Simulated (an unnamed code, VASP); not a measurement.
## One calculation of CdS, two programs

```
Cd S
1.0
     0.00000    2.52285    2.52285
     2.52285    0.00000    2.52285
     2.52285    2.52285    0.00000
Cd S
1 1
Cartesian
  0.0000 0.0000 0.0000
  2.5228 2.5228 2.5228
```

Alike in both runs: task relaxation of cell and atoms; functional r2SCAN; k mesh 14 × 14 × 14; occupations fermi-dirac, width 0.05 eV; no spin polarisation.

|  | VASP | unnamed code |
| --- | --- | --- |
| version | VASP 6.6.1 | unnamed code |
| potentials or method | VASP PAW PBE potentials, release 64 (Cd, S) | PAW with the unnamed code's default frozen-core files, scalar-relativistic |
| plane-wave cutoff (eV) | 600 | 500 |
| valence electrons in the cell | 18 | 26 |

```csv
,VASP,unnamed code,unnamed code less VASP
relaxed volume (Å³/atom),20.38,20.27,-0.111
relaxed cell length with the largest relative difference (Å),3.863,3.856,-0.0070
```

VASP's potentials were made for PBE, not for r2SCAN. VASP's potentials hold 18 valence electrons a cell and the unnamed code's 26, so a difference there can come from the potentials and not from the codes.

Noted on VASP's run: the volume moved by over 15 %.

Time and hardware:

- unnamed code: 31 s of wall time on 1 thread of an Intel Xeon Platinum 8488C (Sapphire Rapids), started by `dft run input.yaml --threads 1 --pin off --max-ram 2048MiB --backend cpu --events-out ev --progress --plain --runs-dir out`.

Each time is that of a single run on a shared host, so it is rough. The unnamed code's time covers its whole relaxation, of 8 steps. The unnamed code was a development build. These times show the scale of the cost.
